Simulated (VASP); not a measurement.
Set up this calculation in VASP 6.6.1, as the native input.

```yaml
Task: single point
Functional: PBE
Potentials_or_basis: VASP PAW PBE potentials, release 64 (Al, Ga_d, N)
Cutoff: 520 eV
k_mesh: 6 × 6 × 8
Occupations: gaussian, width 0.02 eV
Spin: no spin polarisation
Dipole_correction: no
Further_INCAR_settings: ALGO = Normal; EDIFF = 1e-06; NBANDS = 31
```

The structure of Al3GaN4 lies in POSCAR:

```
Al3GaN4
1.0
    2.9155567435     -4.1226523530      0.0000000000
    2.9155567435      4.1226523530      0.0000000000
    0.0000000000      0.0000000000      2.9153484584
Al Ga N
3 1 4
Direct
    0.0000000000      0.0000000000      0.0000000000
    0.0000000000      0.5000000000      0.5000000000
    0.5000000000      0.0000000000      0.5000000000
    0.5000000000      0.5000000000      0.0000000000
    0.7536510857      0.2463489143      0.0000000000
    0.2463489143      0.7536510857      0.0000000000
    0.7574888669      0.7574888669      0.5000000000
    0.2425111331      0.2425111331      0.5000000000
```

One way to write it, as run:

INCAR

```
PREC = Accurate
ENCUT = 520
EDIFF = 1E-6
ISMEAR = 0
SIGMA = 0.02
LREAL = False
LASPH = True
NELM = 100
ALGO = Normal
ISIF = 2
LWAVE = False
LCHARG = True
GGA = PE
LELF = True
LVHAR = True
NBANDS = 31
```

KPOINTS

```
regular mesh
0
Gamma
  6 6 8
```

Potentials or basis: VASP PAW PBE potentials, release 64 (Al, Ga_d, N).

Run with:

```sh
$ cat potpaw_PBE.64/Al/POTCAR potpaw_PBE.64/Ga_d/POTCAR potpaw_PBE.64/N/POTCAR > POTCAR
$ mpirun -np 1 vasp_std > vasp.out
```

Results of the run:

| Property | Result |
| --- | --- |
| Pressure | 0.0 GPa |
| Largest force | 0.037 eV/Å |
| Band gap on the k mesh | 2.52 eV (least direct gap 2.95 eV) |

It took 53 s on 1 thread of Intel(R) Xeon(R) 6975P-C (Granite Rapids) (shared host), peak memory 0.26 GiB.
